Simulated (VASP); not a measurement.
Here is a VASP 6.6.1 calculation.

Contents of INCAR:

```
SYSTEM = BaHf2O4
PREC = Accurate ; ENCUT = 600
EDIFF = 1E-6 ; ISMEAR = 0
SIGMA = 0.2 ; LREAL = .FALSE.
LASPH = .TRUE. ; NELM = 120
ALGO = Normal ; ISIF = 2
LWAVE = .FALSE. ; LCHARG = .FALSE.
GGA = PE ; NBANDS = 36
GGA_COMPAT = .FALSE.
```

The input KPOINTS:

```
Automatic mesh
0
G
  4 4 4
  0 0 0
```

The input POSCAR:

```
BaHf2O4
1.0
    0.0000000000      4.0779836770      4.0779836770
    4.0779836770      0.0000000000      4.0779836770
    4.0779836770      4.0779836770      0.0000000000
Ba Hf O
1 2 4
Direct
    0.2500000000      0.2500000000      0.2500000000
    0.5000000000      0.5000000000      0.5000000000
    0.7500000000      0.7500000000      0.7500000000
    0.8860938762      0.8860938762      0.8860938762
    0.8860938762      0.8860938762      0.3417183713
    0.8860938762      0.3417183713      0.8860938762
    0.3417183713      0.8860938762      0.8860938762
```

Potentials or basis: VASP PAW PBE potentials, release 64 (Ba_sv, Hf_pv, O).

Launch:

```bash
$ cat potpaw_PBE.64/Ba_sv/POTCAR potpaw_PBE.64/Hf_pv/POTCAR potpaw_PBE.64/O/POTCAR > POTCAR
$ mpirun -np 1 vasp_std > vasp.out
```

Problem. Predict the largest force.

Solution. 0.072 eV/Å.

Problem. Predict the band gap on the k mesh.

Solution. Zero (bands 27 and 28 overlap by 0.09 eV).

Forces in eV/Å, atoms in the order of the input:
```
Ba   0.000  0.000  0.000
Hf   0.000  0.000  0.000
Hf   0.000  0.000  0.000
O    0.041  0.041  0.041
O   -0.041 -0.041  0.041
O   -0.041  0.041 -0.041
O    0.041 -0.041 -0.041
```

Caveat: spin-orbit coupling is left out, which moves the levels of the heavy elements.

Time and hardware: the PBE single point behind this (7 atoms in its input) needed 64 s on one MPI rank of Intel Xeon 8481C. The host was shared with other jobs.
